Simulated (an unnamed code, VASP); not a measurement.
One calculation of Sn, two programs

```
Sn
1.0
    -3.02300    3.02300    1.51283
     3.02300   -3.02300    1.51283
     3.02300    3.02300   -1.51283
Sn
2
Cartesian
  0.0000 3.0230 0.7564
  0.0000 0.0000 0.0000
```

Alike in both runs: task single point; functional PBE; k mesh 18 × 18 × 18; occupations methfessel-paxton of order 1, width 0.2 eV; no spin polarisation.

```csv
,VASP,unnamed code
version,VASP 6.6.1,unnamed code
potentials or method,"VASP PAW PBE potentials, release 64 (Sn_d)","scalar-relativistic, plane waves, PAW"
plane-wave cutoff (eV),520,420
valence electrons in the cell,28,28
```

|  | VASP | unnamed code | unnamed code less VASP |
| --- | --- | --- | --- |
| gap on the k mesh at the Fermi level (eV) | none | none | - |
| pressure (GPa) | 1.8 | 1.8 | +0.05 |
| traceless stress, the component that is largest in VASP (GPa) | 3.83 | 3.83 | +0.007 |

A gap of «none» marks a metal or a gap that the smearing closes. The functional is the same, so the differences come from potentials, cutoffs and numerics.

Cost of the runs:

|  | VASP | unnamed code |
| --- | --- | --- |
| wall time | not given | 42 s |
| run on | 1 core | 1 thread |
| processor | Intel Xeon 6975P-C (Granite Rapids) | Intel Xeon at 2.5 GHz (Skylake/Cascade Lake) |
| launch command | `mpirun -np 1 vasp_std > vasp.out` | `dft run input.yaml --threads 1 --pin off --max-ram 2560MiB --backend cpu --events-out ev --progress --plain --runs-dir out` |

Each run was timed once on a shared host, so it is rough. A run may also have computed things that aren't shown. The unnamed code was a development build.
